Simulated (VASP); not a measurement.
# KTaO3 (Pm-3m) in VASP: a series of runs

The runs below take KTaO3 through single point, with PBEsol.

Program: VASP 6.6.1. These are calculated values, not measurements. Logs are shortened: lines on timing, memory, paths and dates and some standing lists are left out, and cuts for length are marked.

## (1) The cell of the first run

Symmetry: Pm-3m, No. 221, cubic system. Conventional cell: a = 3.990 Å, b = 3.990 Å, c = 3.990 Å, α = 90.00°, β = 90.00°, γ = 90.00°. K (site symmetry m-3m) has 12 O at 2.82 Å and 8 Ta at 3.46 Å within 3.7 Å. Within 2.6 Å of Ta (site symmetry m-3m) lie 6 O at 2.00 Å. O (site symmetry 4/mmm) has 2 Ta at 2.00 Å within 2.6 Å.

## (2) Single point, PBEsol

The input, INCAR:

```
PREC = Accurate ; ENCUT = 600
EDIFF = 1E-6 ; ISMEAR = 0
SIGMA = 0.01 ; LREAL = False
LASPH = True ; NELM = 120
ALGO = Normal ; ISIF = 2
LWAVE = False ; LCHARG = False
GGA = PS ; NBANDS = 27
GGA_COMPAT = False
```

The input, KPOINTS:

```
Automatic mesh
0
Gamma
  3 3 3
```

The input, POSCAR:

```
KTaO3
1.0
    3.9901309586      0.0000000000      0.0000000000
    0.0000000000      3.9901309586      0.0000000000
    0.0000000000      0.0000000000      3.9901309586
K Ta O
1 1 3
Direct
    0.5000000000      0.5000000000      0.5000000000
    0.0000000000      0.0000000000      0.0000000000
    0.5000000000      0.0000000000      0.0000000000
    0.0000000000      0.5000000000      0.0000000000
    0.0000000000      0.0000000000      0.5000000000
```

Potentials or basis: VASP PAW PBE potentials, release 64 (K_sv, Ta_pv, O).

Run with:

```sh
$ cat potpaw_PBE.64/K_sv/POTCAR potpaw_PBE.64/Ta_pv/POTCAR potpaw_PBE.64/O/POTCAR > POTCAR
$ mpirun -np 1 vasp_std > vasp.out
```

OUTCAR:

```text
PREC = Accurate
   ENCUT = 600
   EDIFF = 1E-6
   ISMEAR = 0
   LREAL = False
   LASPH = True
   NELM = 120
   ISIF = 2
   GGA = PS

 ion  position               nearest neighbor table
   1  0.500  0.500  0.500-   3 2.82   4 2.82   5 2.82   3 2.82   4 2.82   3 2.82   5 2.82   3 2.82
                             4 2.82   5 2.82   4 2.82   5 2.82   2 3.46   2 3.46   2 3.46   2 3.46
   2  0.000  0.000  0.000-   3 2.00   4 2.00   5 2.00   5 2.00   4 2.00   3 2.00   1 3.46   1 3.46
                             1 3.46   1 3.46   1 3.46   1 3.46   1 3.46   1 3.46
   3  0.500  0.000  0.000-   2 2.00   2 2.00   1 2.82   1 2.82   1 2.82   1 2.82
   4  0.000  0.500  0.000-   2 2.00   2 2.00   1 2.82   1 2.82   1 2.82   1 2.82
   5  0.000  0.000  0.500-   2 2.00   2 2.00   1 2.82   1 2.82   1 2.82   1 2.82

  LATTYP: Found a simple cubic cell.
 ALAT       =     3.9901309586

  Lattice vectors:

 A1 = (   3.9901309586,   0.0000000000,   0.0000000000)
 A2 = (   0.0000000000,   3.9901309586,   0.0000000000)
 A3 = (   0.0000000000,   0.0000000000,   3.9901309586)

Analysis of symmetry for initial positions (statically):
=====================================================================
 Subroutine PRICEL returns:
 Original cell was already a primitive cell.

 Routine SETGRP: Setting up the symmetry group for a
 simple cubic supercell.

 Subroutine GETGRP returns: Found 48 space group operations
 (whereof 48 operations were pure point group operations)
 out of a pool of 48 trial point group operations.

The static configuration has the point symmetry O_h .

Analysis of symmetry for dynamics (positions and initial velocities):
=====================================================================
 Subroutine PRICEL returns:
 Original cell was already a primitive cell.

 Routine SETGRP: Setting up the symmetry group for a
 simple cubic supercell.

 Subroutine GETGRP returns: Found 48 space group operations
 (whereof 48 operations were pure point group operations)
 out of a pool of 48 trial point group operations.

The dynamic configuration has the point symmetry O_h .

 Subroutine INISYM returns: Found 48 space group operations
 (whereof 48 operations are pure point group operations),
 and found     1 'primitive' translations

----------------------------------------------------------------------------------------

                                     Primitive cell

  volume of cell :      63.5275

  direct lattice vectors                    reciprocal lattice vectors
     3.990130959  0.000000000  0.000000000     0.250618341  0.000000000  0.000000000
     0.000000000  3.990130959  0.000000000     0.000000000  0.250618341  0.000000000
     0.000000000  0.000000000  3.990130959     0.000000000  0.000000000  0.250618341

  length of vectors
     3.990130959  3.990130959  3.990130959     0.250618341  0.250618341  0.250618341

  position of ions in fractional coordinates (direct lattice)
     0.500000000  0.500000000  0.500000000
     0.000000000  0.000000000  0.000000000
     0.500000000  0.000000000  0.000000000
     0.000000000  0.500000000  0.000000000
     0.000000000  0.000000000  0.500000000

  ion indices of the primitive-cell ions
   primitive index   ion index
                 1           1
                 2           2
                 3           3
                 4           4
                 5           5

----------------------------------------------------------------------------------------

 KPOINTS: Automatic mesh

Automatic generation of k-mesh.
 Grid dimensions read from file:
 generate k-points for:    3    3    3

 Generating k-lattice:

  Cartesian coordinates                     Fractional coordinates (reciprocal lattice)
     0.083539447  0.000000000  0.000000000     0.333333333  0.000000000  0.000000000
     0.000000000  0.083539447  0.000000000     0.000000000  0.333333333  0.000000000
     0.000000000  0.000000000  0.083539447     0.000000000  0.000000000  0.333333333

  Length of vectors
     0.083539447  0.083539447  0.083539447

  Shift w.r.t. Gamma in fractional coordinates (k-lattice)
     0.000000000  0.000000000  0.000000000

 Subroutine IBZKPT returns following result:
 ===========================================

 Found      4 irreducible k-points:

 Following reciprocal coordinates:
            Coordinates               Weight
  0.000000  0.000000  0.000000      1.000000
  0.333333  0.000000  0.000000      6.000000
  0.333333  0.333333  0.000000     12.000000
  0.333333  0.333333  0.333333      8.000000
   k-points           NKPTS =      4   k-points in BZ     NKDIM =      4   number of bands    NBANDS=     27
   number of dos      NEDOS =    301   number of ions     NIONS =      5
   total plane-waves  NPLWV =  32768
   dimension x,y,z NGX =    32 NGY =   32 NGZ =   32
   dimension x,y,z NGXF=    64 NGYF=   64 NGZF=   64
   ions per type =               1   1   3
   NGX,Y,Z   is equivalent  to a cutoff of  13.33, 13.33, 13.33 a.u.
   NGXF,Y,Z  is equivalent  to a cutoff of  26.67, 26.67, 26.67 a.u.
 SYSTEM =  unknown system
   PREC   = accura    normal or accurate (medium, high low for compatibility)
   ISTART =      0    job   : 0-new  1-cont  2-samecut
   ICHARG =      2    charge: 1-file 2-atom 10-const
   ISPIN  =      1    spin polarized calculation?
   LNONCOLLINEAR =      F non collinear calculations
   LSORBIT =      F    spin-orbit coupling
   LASPH  =      T    aspherical Exc in radial PAW
   ENCUT  =  600.0 eV  44.10 Ry    6.64 a.u.   7.97  7.97  7.97*2*pi/ulx,y,z
   NELM   =    120;   NELMIN=  2; NELMDL= -5     # of ELM steps
   EDIFF  = 0.1E-05   stopping-criterion for ELM
   LREAL  =      F    real-space projection
   EDIFFG = 0.1E-04   stopping-criterion for IOM
   NSW    =      0    number of steps for IOM
   IBRION =     -1    ionic relax: 0-MD 1-quasi-New 2-CG
   NFREE  =      0    steps in history (QN), initial steepest desc. (CG)
   ISIF   =      2    stress and relaxation
   ISYM   =      2    0-nonsym 1-usesym 2-fastsym
   POTIM  = 0.5000    time-step for ionic-motion
   TEBEG  =    0.0;   TEEND  =   0.0 temperature during run
   PSTRESS=    0.0 pullay stress
   NELECT =      38.0000    total number of electrons
   NUPDOWN=      -1.0000    fix difference up-down
   EMIN   =  10.00;   EMAX   =-10.00  energy-range for DOS
   EFERMI =   0.00;   METHOD = LEGACY
   ISMEAR =     0;   SIGMA  =   0.01  broadening in eV -4-tet -1-fermi 0-gaus
   EFERMI_NEDOS =   21; number of points for ismear=-14 and -15
   IALGO  =     38    algorithm
   IMIX   =      4    mixing-type and parameters
     AMIX     =   0.40;   BMIX     =  1.00
     AMIX_MAG =   1.60;   BMIX_MAG =  1.00
  volume/ion in A,a.u.               =      12.71        85.74
  Fermi-wavevector in a.u.,A,eV,Ry     =   1.379375  2.606640 25.887454  1.902674
  Thomas-Fermi vector in A             =   2.504350
   LORBIT       =      0    0 simple, 1 ext, 2 COOP (PROOUT), +10 PAW based schemes
   GGA     = PS    functional components
   LHFCALC =     F    Hartree Fock is set to
   AEXX    =    0.0000 exact exchange contribution
   IVDW    =     0    specifies the selected vdW correction
   LEPSILON=     F    determine dielectric tensor
   LRPA    =     F    only Hartree local field effects (RPA)
 non-spin polarized calculation
 Gauss-broadening in eV      SIGMA  =   0.01
  energy-cutoff  :      600.00
  volume of cell :       63.53
 maximum number of plane-waves:      2135
 NGX is ok and might be reduce to    32

 number of electron      37.9999991 magnetization

 Free energy of the ion-electron system (eV)
  ---------------------------------------------------
  ext. energy  EPLUGINS =         0.00000000
  ---------------------------------------------------
  free energy    TOTEN  =       -42.78226459 eV

  energy without entropy =      -42.78226459  energy(sigma->0) =      -42.78226459

 E-fermi :   1.5354     XC(G=0): -11.1323

 val. band max:        1.3880345971   @ k =   0.3333   0.3333   0.3333
 cond. band min:       3.6875541683   @ k =   0.0000   0.0000   0.0000
 fundamental gap:      2.2995195712
 Fermi energy:         1.5354200528

 k-point     1 :       0.0000    0.0000    0.0000
  band No.  band energies     occupation
      1     -32.5011      2.00000
      2     -32.5011      2.00000
      3     -32.5011      2.00000
      4     -25.4530      2.00000
      5     -15.8064      2.00000
      6     -15.0784      2.00000
      7     -15.0784      2.00000
      8      -9.0803      2.00000
      9      -9.0803      2.00000
     10      -9.0803      2.00000
     11      -0.7793      2.00000
     12      -0.7793      2.00000
     13      -0.7793      2.00000
     14       0.6055      2.00000
     15       0.6055      2.00000
     16       0.6055      2.00000
     17       1.0544      2.00000
     18       1.0544      2.00000
     19       1.0544      2.00000
     20       3.6876      0.00000
     21       3.6876      0.00000
     22       3.6876      0.00000
     23       8.0952      0.00000
     24       8.3355      0.00000
     25       8.3355      0.00000
     26       9.5724      0.00000
     27       9.5724      0.00000

 k-point     2 :       0.3333    0.0000    0.0000
  band No.  band energies     occupation
      1     -32.5682      2.00000
      2     -32.4985      2.00000
      3     -32.4985      2.00000
      4     -25.4309      2.00000
      5     -15.6951      2.00000
      6     -15.0605      2.00000
      7     -14.4594      2.00000
      8      -9.0503      2.00000
      9      -9.0503      2.00000
     10      -8.9674      2.00000
     11      -3.0343      2.00000
     12      -0.8845      2.00000
     13      -0.8845      2.00000
     14      -0.4397      2.00000
     15      -0.4397      2.00000
     16      -0.2886      2.00000
     17       0.2430      2.00000
     18       0.8544      2.00000
     19       0.8544      2.00000
     20       3.8060      0.00000
     21       5.9044      0.00000
     22       5.9044      0.00000
     23       8.3667      0.00000
     24       9.4230      0.00000
     25      10.4144      0.00000
     26      10.6646      0.00000
     27      11.5653      0.00000

 k-point     3 :       0.3333    0.3333    0.0000
  band No.  band energies     occupation
      1     -32.5652      2.00000
      2     -32.5646      2.00000
      3     -32.4959      2.00000
      4     -25.4171      2.00000
      5     -15.4095      2.00000
      6     -14.5393      2.00000
      7     -14.4619      2.00000
      8      -9.0849      2.00000
      9      -9.0069      2.00000
     10      -9.0033      2.00000
     11      -3.0753      2.00000
     12      -3.0021      2.00000
     13      -2.3434      2.00000
     14      -1.0670      2.00000
     15      -0.8963      2.00000
     16       0.0764      2.00000
     17       0.1685      2.00000
     18       0.2699      2.00000
     19       1.2954      2.00000
     20       5.9040      0.00000
     21       6.0118      0.00000
     22       6.9394      0.00000
     23       9.1130      0.00000
     24      11.1703      0.00000
     25      11.4471      0.00000
     26      11.9118      0.00000
     27      12.6850      0.00000

 k-point     4 :       0.3333    0.3333    0.3333
  band No.  band energies     occupation
      1     -32.5624      2.00000
      2     -32.5618      2.00000
      3     -32.5618      2.00000
      4     -25.4046      2.00000
      5     -14.6860      2.00000
      6     -14.4108      2.00000
      7     -14.4108      2.00000
      8      -9.2281      2.00000
      9      -9.2281      2.00000
     10      -9.0605      2.00000
     11      -3.0493      2.00000
     12      -2.9893      2.00000
     13      -2.9893      2.00000
     14      -2.2036      2.00000
     15      -1.9091      2.00000
     16      -1.9091      2.00000
     17       1.1789      2.00000
     18       1.1789      2.00000
     19       1.3880      2.00000
     20       6.9444      0.00000
     21       7.0670      0.00000
     22       7.0670      0.00000
     23      10.9458      0.00000
     24      11.3773      0.00000
     25      11.3773      0.00000
     26      12.8715      0.00000
     27      12.8881      0.00000

------------------------ aborting loop because EDIFF is reached ----------------------------------------

  FORCE on cell =-STRESS in cart. coord.  units (eV):
  Direction    XX          YY          ZZ          XY          YZ          ZX
  --------------------------------------------------------------------------------------
  -------------------------------------------------------------------------------------
  Total        0.0420168      0.0420168      0.0420168      0.0000000      0.0000000      0.0000000
  in kB        1.0596727      1.0596727      1.0596727      0.0000000      0.0000000      0.0000000
  external PRESSURE =       1.0596727 kB  Pullay stress =       0.0000000 kB

 VOLUME and BASIS-vectors are now :
 -----------------------------------------------------------------------------
  energy-cutoff  :      600.00
  volume of cell :       63.53
      direct lattice vectors                 reciprocal lattice vectors
     3.990130959  0.000000000  0.000000000     0.250618341  0.000000000  0.000000000
     0.000000000  3.990130959  0.000000000     0.000000000  0.250618341  0.000000000
     0.000000000  0.000000000  3.990130959     0.000000000  0.000000000  0.250618341

 POSITION                                       TOTAL-FORCE (eV/Angst)
 -----------------------------------------------------------------------------------
      1.99507      1.99507      1.99507         0.000000      0.000000      0.000000
      0.00000      0.00000      0.00000         0.000000      0.000000      0.000000
      1.99507      0.00000      0.00000         0.000000      0.000000      0.000000
      0.00000      1.99507      0.00000         0.000000      0.000000      0.000000
      0.00000      0.00000      1.99507         0.000000      0.000000      0.000000
 -----------------------------------------------------------------------------------
    total drift:                                0.000000      0.000000     -0.000000

  FREE ENERGIE OF THE ION-ELECTRON SYSTEM (eV)
  ---------------------------------------------------
  free  energy   TOTEN  =       -42.7822645881 eV

  energy  without entropy=      -42.7822645881  energy(sigma->0) =      -42.78226459
```

It took 16 s on 1 thread of Intel Xeon 8259CL, shared host; peak memory 0.18 GiB.

What came out:

| Item | Value |
| --- | --- |
| Free energy | -42.7823 eV |
| Pressure | 0.1 GPa |
| Band gap on the k mesh | 2.30 eV (least direct gap 2.63 eV) |

Levels at points of the mesh, in eV from the valence-band top:
```csv
k point,band 17,band 18,band 19,band 20,band 21,band 22
"(0.00, 0.00, 0.00)",-0.33,-0.33,-0.33,2.30,2.30,2.30
```

Caveat: the k points lie up to 0.52 Å⁻¹ apart; the PAW data sets were made with another functional, which shifts forces and pressure a little; spin-orbit coupling is left out, which moves the levels of the heavy elements; an odd mesh through Γ misses points on the zone boundary, where band edges can lie.

## (3) Single point, PBEsol

The input, INCAR:

```
ALGO = Normal
EDIFF = 1E-6
ENCUT = 600
GGA = PS
GGA_COMPAT = F
ISIF = 2
ISMEAR = 0
LASPH = T
LCHARG = F
LREAL = F
LWAVE = F
NBANDS = 27
NELM = 120
PREC = Accurate
SIGMA = 0.01
```

The input, KPOINTS:

```
k-points
0
Gamma
  4 4 4
```

POSCAR is that of step 2.

Potentials or basis: VASP PAW PBE potentials, release 64 (K_sv, Ta_pv, O).

Run with:

```sh
$ cat potpaw_PBE.64/K_sv/POTCAR potpaw_PBE.64/Ta_pv/POTCAR potpaw_PBE.64/O/POTCAR > POTCAR
$ mpirun -np 1 vasp_std > vasp.out
```

It took 30 s on 1 thread of Intel Xeon 8259CL, shared host; peak memory 0.18 GiB.

Results (log left out):

```
Free energy            : -42.9020 eV
Pressure               : -0.1 GPa
Band gap on the k mesh : 2.06 eV (least direct gap 2.69 eV)
```

Levels at points of the mesh, in eV from the valence-band top:
```tsv
k point	band 17	band 18	band 19	band 20	band 21	band 22
(0.00, 0.00, 0.00)	-0.62	-0.62	-0.62	2.06	2.06	2.06
(0.50, 0.00, 0.00)	-1.54	-0.85	-0.85	2.23	4.96	4.96
(0.50, 0.50, 0.00)	-1.45	-1.45	-0.04	5.00	5.00	6.28
(0.50, 0.50, 0.50)	0.00	0.00	0.00	6.42	6.42	6.42
```

Caveat: the PAW data sets were made with another functional, which shifts forces and pressure a little; spin-orbit coupling is left out, which moves the levels of the heavy elements.

## (4) Single point, PBEsol

The input, INCAR:

```
PREC = Accurate ; ENCUT = 600
EDIFF = 1E-6 ; ISMEAR = 1
SIGMA = 0.5 ; LREAL = False
LASPH = True ; NELM = 120
ALGO = Normal ; ISIF = 2
LWAVE = False ; LCHARG = False
GGA = PS ; NBANDS = 27
GGA_COMPAT = False
```

The input, KPOINTS:

```
Automatic mesh
0
Gamma
  4 4 4
```

POSCAR is that of step 3.

Run with:

```sh
$ cat potpaw_PBE.64/K_sv/POTCAR potpaw_PBE.64/Ta_pv/POTCAR potpaw_PBE.64/O/POTCAR > POTCAR
$ mpirun -np 1 vasp_std > vasp.out
```

It took 32 s on 1 thread of Intel Xeon 8259CL, shared host; peak memory 0.18 GiB.

Results (log left out):

```yaml
Free_energy: -42.8900 eV
Pressure: -0.2 GPa
Band_gap_on_the_k_mesh: 2.07 eV (least direct gap 2.69 eV)
```

Levels at points of the mesh, in eV from the valence-band top:
| k point | band 16 | band 17 | band 18 | band 19 | band 20 | band 21 | band 22 | band 23 |
| --- | --- | --- | --- | --- | --- | --- | --- | --- |
| (0.00, 0.00, 0.00) | -1.07 | -0.62 | -0.62 | -0.62 | 2.07 | 2.07 | 2.07 | 6.43 |
| (0.50, 0.00, 0.00) | -2.18 | -1.54 | -0.85 | -0.85 | 2.23 | 4.96 | 4.96 | 6.76 |
| (0.50, 0.50, 0.00) | -1.67 | -1.45 | -1.45 | -0.04 | 5.00 | 5.00 | 6.29 | 7.60 |
| (0.50, 0.50, 0.50) | -3.94 | 0.00 | 0.00 | 0.00 | 6.43 | 6.43 | 6.43 | 8.80 |

Caveat: the PAW data sets were made with another functional, which shifts forces and pressure a little; spin-orbit coupling is left out, which moves the levels of the heavy elements. As with any semilocal functional, this PBEsol gap is likely too small.

[end of part 1 of 2]
